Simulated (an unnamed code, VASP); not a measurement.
One calculation of Pd, two programs

```
CELL_PARAMETERS angstrom
0.00000 2.00762 2.00762
2.00762 0.00000 2.00762
2.00762 2.00762 0.00000
ATOMIC_POSITIONS crystal
Pd 0.00000 0.00000 0.00000
```

Alike in both runs: task single point; functional r2SCAN; k mesh 23 × 23 × 23; occupations fermi-dirac, width 0.05 eV; collinear spin.

```csv
,VASP,unnamed code
version,VASP 6.6.1,unnamed code
potentials or method,"VASP PAW PBE potentials, release 64 (Pd)","plane waves (500 eV) with PAW, scalar-relativistic"
plane-wave cutoff (eV),550,500
valence electrons in the cell,10,18
```

|  | VASP | unnamed code | unnamed code less VASP |
| --- | --- | --- | --- |
| pressure (GPa) | -11.2 | -11.5 | -0.29 |
| net moment per atom (μB) | 0.42 | 0.42 | -0.002 |
| size of the moment on the site where the two differ most (μB) | 0.43 | 0.44 | +0.010 |

VASP's potentials were made for PBE, not for r2SCAN. Site moments also hang on the region over which each program counts them. VASP's potentials hold 10 valence electrons a cell and the unnamed code's 18, so a difference there can come from the potentials and not from the codes. The unnamed code's warnings: stability check not made.
